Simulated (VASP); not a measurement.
# BaAl7P7 (a cell with a defect) in VASP: single point with PBEsol+D3(BJ)

Aim: the single point of BaAl7P7 (a cell with a defect) with PBEsol+D3(BJ).

All numbers are computed with VASP 6.6.1; they aren't measurements. Logs are shortened: lines on timing, memory, paths and dates and some standing lists are left out, and cuts for length are marked.

### Step 1. The cell of the first run

The cell holds a defect, 15 atoms: a = 10.940 Å, b = 5.470 Å, c = 5.470 Å, α = 90.00°, β = 90.00°, γ = 90.00°.

### Step 2. Single point, PBEsol+D3(BJ), collinear spin

Contents of INCAR:

```
SYSTEM = BaAl7P7
PREC = Accurate
ENCUT = 520
EDIFF = 1E-6
ISMEAR = -1
SIGMA = 0.05
LREAL = Auto
LASPH = .TRUE.
NELM = 150
ALGO = Normal
ISIF = 2
LWAVE = .FALSE.
LCHARG = .FALSE.
ISPIN = 2
MAGMOM = 0 0.286 0 0.286 0 0.286 0 0 0.286 0 0.286 0 0 0.286 0.286
LORBIT = 11
GGA = PS
IVDW = 12
NELECT = 60.0
NBANDS = 50
```

Contents of KPOINTS:

```
Automatic mesh
0
Gamma
  2 2 2
  0.5 0.5 0.5
```

Contents of POSCAR:

```
BaAl7P7
1.0
   10.9400000000      0.0000000000      0.0000000000
    0.0000000000      5.4700000000      0.0000000000
    0.0000000000      0.0000000000      5.4700000000
Al P Ba
7 7 1
Direct
    0.9992490000      0.0009760000      0.9998130000
    0.4973890000      0.9897620000      0.0028430000
    0.2484320000      0.5052310000      0.9960420000
    0.7436620000      0.5015890000      0.0106610000
    0.2500930000      0.9938470000      0.4966200000
    0.7482340000      0.0173620000      0.5091970000
    0.9943970000      0.5032270000      0.4906990000
    0.1254460000      0.2589160000      0.2403090000
    0.3796020000      0.7575030000      0.2453570000
    0.8743610000      0.7411300000      0.2467620000
    0.3742050000      0.2553630000      0.7460380000
    0.8694280000      0.2526900000      0.7422020000
    0.1246090000      0.7397190000      0.7420020000
    0.6237080000      0.7492670000      0.7472450000
    0.4988360000      0.4926790000      0.4977020000
```

Potentials or basis: VASP PAW PBE potentials, release 64 (Al, P, Ba_sv).

Started as:

```sh
$ cat potpaw_PBE.64/Al/POTCAR potpaw_PBE.64/P/POTCAR potpaw_PBE.64/Ba_sv/POTCAR > POTCAR
$ mpirun -np 1 vasp_std > vasp.out
```

OUTCAR:

```text
SYSTEM = BaAl7P7
   PREC = Accurate
   ENCUT = 520
   EDIFF = 1E-6
   ISMEAR = -1
   LREAL = Auto
   LASPH = .TRUE.
   NELM = 150
   ISIF = 2
   ISPIN = 2
   LORBIT = 11
   GGA = PS
   IVDW = 12
   NELECT = 60.0
 IVDW          = 12

 ion  position               nearest neighbor table
   1  0.999  0.001  1.000-   8 2.37  10 2.39  12 2.43  13 2.43
   2  0.497  0.990  0.003-   9 2.24  14 2.37  11 2.43  15 3.84  15 3.86  15 3.88  15 3.90
   3  0.248  0.505  0.996-   8 2.33  13 2.33  11 2.37   9 2.41  15 3.87  15 3.88
   4  0.744  0.502  0.011-  10 2.33  14 2.37  12 2.43  15 3.78  15 3.88
   5  0.250  0.994  0.497-   9 2.36  13 2.37  11 2.40   8 2.43  15 3.85  15 3.86
   6  0.748  0.017  0.509-  12 2.24  14 2.39  10 2.50  15 3.77  15 3.96
   7  0.994  0.503  0.491-  10 2.28  13 2.36  12 2.37   8 2.39
   8  0.125  0.259  0.240-   3 2.33   1 2.37   7 2.39   5 2.43
   9  0.380  0.758  0.245-   2 2.24   5 2.36  15 2.39   3 2.41
  10  0.874  0.741  0.247-   7 2.28   4 2.33   1 2.39   6 2.50
  11  0.374  0.255  0.746-  15 2.32   3 2.37   5 2.40   2 2.43
  12  0.869  0.253  0.742-   6 2.24   7 2.37   1 2.43   4 2.43
  13  0.125  0.740  0.742-   3 2.33   7 2.36   5 2.37   1 2.43
  14  0.624  0.749  0.747-   2 2.37   4 2.37  15 2.39   6 2.39
  15  0.499  0.493  0.498-  11 2.32  14 2.39   9 2.39   6 3.77   4 3.78   2 3.84   5 3.85   2 3.86
                             5 3.86   3 3.87   2 3.88   3 3.88   4 3.88   2 3.90   6 3.96

  LATTYP: Found a simple tetragonal cell.
 ALAT       =     5.4700000000
 C/A-ratio  =     2.0000000000

  Lattice vectors:

 A1 = (   0.0000000000,   5.4700000000,   0.0000000000)
 A2 = (   0.0000000000,   0.0000000000,   5.4700000000)
 A3 = (  10.9400000000,   0.0000000000,   0.0000000000)

Analysis of symmetry for initial positions (statically):
=====================================================================
 Subroutine PRICEL returns:
 Original cell was already a primitive cell.

 Routine SETGRP: Setting up the symmetry group for a
 simple tetragonal supercell.

 Subroutine GETGRP returns: Found  1 space group operations
 (whereof  1 operations were pure point group operations)
 out of a pool of 16 trial point group operations.

The static configuration has the point symmetry C_1 .

Analysis of symmetry for dynamics (positions and initial velocities):
=====================================================================
 Subroutine PRICEL returns:
 Original cell was already a primitive cell.

 Routine SETGRP: Setting up the symmetry group for a
 simple tetragonal supercell.

 Subroutine GETGRP returns: Found  1 space group operations
 (whereof  1 operations were pure point group operations)
 out of a pool of 16 trial point group operations.

The dynamic configuration has the point symmetry C_1 .

Analysis of structural, dynamic, and magnetic symmetry:
=====================================================================
 Subroutine PRICEL returns:
 Original cell was already a primitive cell.

 Routine SETGRP: Setting up the symmetry group for a
 simple tetragonal supercell.

 Subroutine GETGRP returns: Found  1 space group operations
 (whereof  1 operations were pure point group operations)
 out of a pool of 16 trial point group operations.

The overall configuration has the point symmetry C_1 .

 Subroutine INISYM returns: Found  1 space group operations
 (whereof  1 operations are pure point group operations),
 and found     1 'primitive' translations

----------------------------------------------------------------------------------------

                                     Primitive cell

  volume of cell :     327.3346

  direct lattice vectors                    reciprocal lattice vectors
    10.940000000  0.000000000  0.000000000     0.091407678  0.000000000  0.000000000
     0.000000000  5.470000000  0.000000000     0.000000000  0.182815356  0.000000000
     0.000000000  0.000000000  5.470000000     0.000000000  0.000000000  0.182815356

  length of vectors
    10.940000000  5.470000000  5.470000000     0.091407678  0.182815356  0.182815356

  position of ions in fractional coordinates (direct lattice)
[... 90 lines left out ...]
   ISIF   =      2    stress and relaxation
   ISYM   =      2    0-nonsym 1-usesym 2-fastsym
   POTIM  = 0.5000    time-step for ionic-motion
   TEBEG  =    0.0;   TEEND  =   0.0 temperature during run
   PSTRESS=    0.0 pullay stress
   NELECT =      60.0000    total number of electrons
   NUPDOWN=      -1.0000    fix difference up-down
   EMIN   =  10.00;   EMAX   =-10.00  energy-range for DOS
   EFERMI =   0.00;   METHOD = LEGACY
   ISMEAR =    -1;   SIGMA  =   0.05  broadening in eV -4-tet -1-fermi 0-gaus
   EFERMI_NEDOS =   21; number of points for ismear=-14 and -15
   IALGO  =     38    algorithm
   IMIX   =      4    mixing-type and parameters
     AMIX     =   0.40;   BMIX     =  1.00
     AMIX_MAG =   1.60;   BMIX_MAG =  1.00
  volume/ion in A,a.u.               =      21.82       147.26
  Fermi-wavevector in a.u.,A,eV,Ry     =   0.929954  1.757357 11.766503  0.864814
  Thomas-Fermi vector in A             =   2.056291
   LORBIT       =     11    0 simple, 1 ext, 2 COOP (PROOUT), +10 PAW based schemes
   GGA     = PS    functional components
   LHFCALC =     F    Hartree Fock is set to
   AEXX    =    0.0000 exact exchange contribution
   IVDW    =    12    specifies the selected vdW correction
   LEPSILON=     F    determine dielectric tensor
   LRPA    =     F    only Hartree local field effects (RPA)
 spin polarized calculation
  energy-cutoff  :      520.00
  volume of cell :      327.33
 maximum number of plane-waves:      8806
 NGX is ok and might be reduce to    84

 number of electron      60.0000001 magnetization       0.0002003

 Free energy of the ion-electron system (eV)
  ---------------------------------------------------
  ext. energy  EPLUGINS =         0.00000000
  ---------------------------------------------------
  free energy    TOTEN  =       -95.69092077 eV

  energy without entropy =      -95.60068844  energy(sigma->0) =      -95.64580460

 E-fermi :   3.6348     XC(G=0):  -8.9027

 val. band max:        3.6065936999   @ k =   0.2500  -0.2500  -0.2500
 cond. band min:       3.6572690670   @ k =   0.2500  -0.2500   0.2500
 fundamental gap:      0.0506753671
 Fermi energy:         3.6347717149

 spin component 1

 k-point     1 :       0.2500    0.2500    0.2500
  band No.  band energies     occupation
      1     -22.9848      1.00000
      2     -10.1004      1.00000
      3      -9.7403      1.00000
      4      -8.5863      1.00000
      5      -6.3925      1.00000
      6      -5.9364      1.00000
[... 169 lines left out ...]
     41       7.9525      0.00000
     42       7.9958      0.00000
 Fermi energy:         3.6347717149

 spin component 2

 k-point     1 :       0.2500    0.2500    0.2500
  band No.  band energies     occupation
      1     -22.9847      1.00000
      2     -10.1002      1.00000
      3      -9.7402      1.00000
      4      -8.5863      1.00000
      5      -6.3925      1.00000
      6      -5.9364      1.00000
[... 169 lines left out ...]
     41       7.9526      0.00000
     42       7.9958      0.00000
 [bands above 42 left out]

------------------------ aborting loop because EDIFF is reached ----------------------------------------

 Edisp (eV)   -4.15396

 E8    (eV) :    -2.7173

  FORCE on cell =-STRESS in cart. coord.  units (eV):
  Direction    XX          YY          ZZ          XY          YZ          ZX
  --------------------------------------------------------------------------------------
  -------------------------------------------------------------------------------------
  Total     -42.13090   -40.89185   -41.16843     6.36904    -5.03190     3.41110
  in kB    -206.21457  -200.14988  -201.50363    31.17400   -24.62920    16.69604
  external pressure =     -202.62 kB  Pullay stress =        0.00 kB

 VOLUME and BASIS-vectors are now :
 -----------------------------------------------------------------------------
  energy-cutoff  :      520.00
  volume of cell :      327.33
      direct lattice vectors                 reciprocal lattice vectors
    10.940000000  0.000000000  0.000000000     0.091407678  0.000000000  0.000000000
     0.000000000  5.470000000  0.000000000     0.000000000  0.182815356  0.000000000
     0.000000000  0.000000000  5.470000000     0.000000000  0.000000000  0.182815356

 POSITION                                       TOTAL-FORCE (eV/Angst)
 -----------------------------------------------------------------------------------
     10.93178      0.00534      5.46898        -0.273588     -0.238031     -0.473133
      5.44144      5.41400      0.01555         0.533989      0.179733     -1.367552
      2.71785      2.76361      5.44835         0.150298      0.219929      0.002714
      8.13566      2.74369      0.05832         0.983810      0.036346     -1.125638
      2.73602      5.43634      2.71651        -0.483321      0.221650     -0.101981
      8.18568      0.09497      2.78531         0.613393     -1.779966     -0.545149
     10.87870      2.75265      2.68412         0.226254     -0.339955      0.518090
      1.37238      1.41627      1.31449         0.149162     -0.634817      0.241744
      4.15285      4.14354      1.34210        -3.391285      3.366118     -3.036851
      9.56551      4.05398      1.34979        -0.946576      1.075337     -0.019481
      4.09380      1.39684      4.08083        -3.456221     -4.370555      4.588409
      9.51154      1.38221      4.05984         0.217951      0.571913      1.003205
      1.36322      4.04626      4.05875        -0.208058      0.689061      0.218022
      6.82337      4.09849      4.08743         3.126625      4.005769      3.769263
      5.45727      2.69495      2.72243         2.757565     -3.002533     -3.671661
 -----------------------------------------------------------------------------------
    total drift:                                0.009844     -0.003420      0.008480

  FREE ENERGIE OF THE ION-ELECTRON SYSTEM (eV)
  ---------------------------------------------------
  free  energy   TOTEN  =       -99.8448849657 eV

  energy  without entropy=      -99.7546526400  energy(sigma->0) =      -99.79976880

 total charge

# of ion       s       p       d       tot
------------------------------------------
    1        0.374   0.309   0.000   0.683
    2        0.402   0.292   0.000   0.694
    3        0.379   0.335   0.000   0.714
    4        0.398   0.269   0.000   0.667
    5        0.376   0.319   0.000   0.695
    6        0.404   0.271   0.000   0.675
    7        0.381   0.340   0.000   0.720
    8        1.025   1.404   0.000   2.430
    9        1.064   1.460   0.000   2.524
   10        1.023   1.422   0.000   2.445
   11        1.076   1.416   0.000   2.491
   12        1.024   1.426   0.000   2.450
   13        1.025   1.415   0.000   2.440
   14        1.059   1.456   0.000   2.516
   15        2.069   5.426   0.963   8.458
--------------------------------------------------
tot         12.080  17.559   0.963  30.602

 magnetization (x)

# of ion       s       p       d       tot
------------------------------------------
    1        0.000   0.000   0.000   0.000
    2       -0.000   0.000   0.000   0.000
    3       -0.000  -0.000   0.000  -0.000
    4        0.000   0.000   0.000   0.000
    5       -0.000  -0.000   0.000  -0.000
    6        0.000   0.000   0.000   0.000
    7        0.000   0.000   0.000   0.000
    8        0.000   0.000   0.000   0.000
    9        0.000   0.000   0.000   0.000
   10       -0.000  -0.000   0.000  -0.000
   11        0.000   0.000   0.000   0.000
   12       -0.000  -0.000   0.000  -0.000
   13        0.000   0.000   0.000   0.000
   14       -0.000  -0.000   0.000  -0.000
   15        0.000   0.000   0.000   0.000
--------------------------------------------------
tot          0.000   0.000   0.000   0.000
```

It took 7.4 min on 1 thread of Intel Xeon Platinum 8259CL at 2.50GHz (Skylake/Cascade Lake), shared host; peak memory 0.52 GiB.

Results:

| Item | Value |
| --- | --- |
| Free energy | -99.8449 eV |
| Largest force | 7.218 eV/Å |
| Net moment | 0.00 μB per cell |
| Valence electrons inside the program's atomic spheres | Al 0.68, 0.69, 0.71, 0.67, 0.72 (each value once); P 2.43, 2.52, 2.44, 2.49, 2.45 (each value once); Ba 8.46 |
| Dispersion energy per atom | -0.277 eV |

Forces on the atoms (eV/Å):
```
Al  -0.274 -0.238 -0.473
Al   0.534  0.180 -1.368
Al   0.150  0.220  0.003
Al   0.984  0.036 -1.126
Al  -0.483  0.222 -0.102
Al   0.613 -1.780 -0.545
Al   0.226 -0.340  0.518
P    0.149 -0.635  0.242
P   -3.391  3.366 -3.037
P   -0.947  1.075 -0.019
P   -3.456 -4.371  4.588
P    0.218  0.572  1.003
P   -0.208  0.689  0.218
P    3.127  4.006  3.769
Ba   2.758 -3.003 -3.672
```

Caveat: the k points lie up to 0.57 Å⁻¹ apart; the cell carries a net charge on a neutralising background, which shifts energy and pressure; the cell is charged against a uniform background, so pressure and absolute levels hang on convention; the PAW data sets were made with another functional, which shifts forces and pressure a little; spin-orbit coupling is left out, which moves the levels of the heavy elements.
